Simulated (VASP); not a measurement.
Ta2C: single point with PBEsol

The system is Ta2C.

```
CELL_PARAMETERS angstrom
3.12700 0.02787 0.02452
-1.53937 2.64714 -0.01139
0.03905 0.00160 4.98405
ATOMIC_POSITIONS crystal
Ta 0.31810 0.65334 0.25284
Ta 0.64589 0.29610 0.73947
C 0.00368 0.99167 0.99727
```

```yaml
Program: VASP 6.6.1
Task: single point
Functional: PBEsol
Potentials_or_basis: VASP PAW PBE potentials, release 64 (Ta_pv, C)
Cutoff: 520 eV
k_mesh: 6 × 6 × 4
Occupations: gaussian, width 0.1 eV
Spin: no spin polarisation
```

```yaml
Pressure: -4.9 GPa
Largest_force: 1.040 eV/Å
Band_gap_on_the_k_mesh: zero (band 13 reaches 6.62 eV, above the bottom of band 14 at 6.38 eV)
```

Forces in eV/Å, atoms in the order of the input:
```
Ta   0.296  0.050 -0.372
Ta   0.420  0.700  0.463
C   -0.715 -0.750 -0.091
```

Stress tensor (GPa, compression positive):
```
-6.28 -2.07 -1.37
-2.07 -0.73 -1.21
-1.37 -1.21 -7.69
```

Levels at points of the mesh, in eV from the Fermi level:
```
           k point  band 10  band 11  band 12  band 13  band 14  band 15  band 16  band 17
(0.00, 0.00, 0.00)    -3.24    -3.13    -0.15     0.22     0.71     1.06     1.32     1.93
(0.50, 0.00, 0.00)    -3.79    -3.62    -1.88    -0.36     2.66     3.55     4.58     5.04
(0.00, 0.50, 0.00)    -4.07    -3.65    -1.78    -0.33     3.23     3.46     4.54     5.10
(0.50, 0.50, 0.00)    -4.04    -3.61    -1.84    -0.04     2.88     3.49     4.61     4.99
(0.00, 0.00, 0.50)    -3.45    -2.06    -1.51    -0.48    -0.03     2.90     2.92     3.09
(0.50, 0.00, 0.50)    -3.23    -2.61    -1.26    -1.08     1.05     1.62     4.33     4.71
(0.00, 0.50, 0.50)    -3.61    -2.42    -1.10    -1.06     1.24     1.53     4.39     4.80
(0.50, 0.50, 0.50)    -3.48    -2.48    -1.28    -0.92     1.06     1.45     4.24     4.78
```

Run time: 56 s on 1 thread of Intel Xeon 6455B, on a shared host, peak memory 0.2 GiB.

Caveat: the k points lie up to 0.39 Å⁻¹ apart; the PAW data sets were made with another functional, which shifts forces and pressure a little; spin-orbit coupling is left out, which moves the levels of the heavy elements.
